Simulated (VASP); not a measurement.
Runs of VASP 6.6.1 on MgH2. The structure is that of space group Fm-3m (No. 225), or close to it. The cells are those of the table. 

```csv
task,level,cell,k mesh,cutoff (eV),gap on the mesh (eV),pressure (GPa)
single point,r2SCAN+rVV10,"a = 3.338 Å, angles 60.0°, 3 atoms",8 × 8 × 8,660,none,-0.4
single point,PBEsol,"a = 3.341 Å, angles 60.0°, 3 atoms",8 × 8 × 8,600,none,(a)
single point,r2SCAN+rVV10,"a = 3.338 Å, angles 60.0°, 3 atoms",10 × 10 × 10,660,none,-0.6
relaxation of cell and atoms,PBEsol,"relaxed from a = 3.487 Å, angles 60.0°, 3 atoms",8 × 8 × 8,600,none,0.0
```

Alike in all rows: potentials or basis VASP PAW PBE potentials, release 64 (Mg, H); no spin polarisation; smearing fermi-dirac 0.03 eV.

Q: Fill in the values left out.

A: (a) -0.2.

Caveats: the PAW data sets were made with another functional, which shifts forces and pressure a little.

A gap of «none» marks levels without a gap at the run's occupations.

Cost: 4 timed runs behind this (inputs of 3 atoms) took 11 to 71 s of wall time each, on one MPI rank of Intel Xeon 8481C. Of these: PBEsol single point, 11 s; PBEsol cell relaxation, 21 s. This isn't a like-for-like benchmark. The hosts were shared with other jobs, which can slow a run.
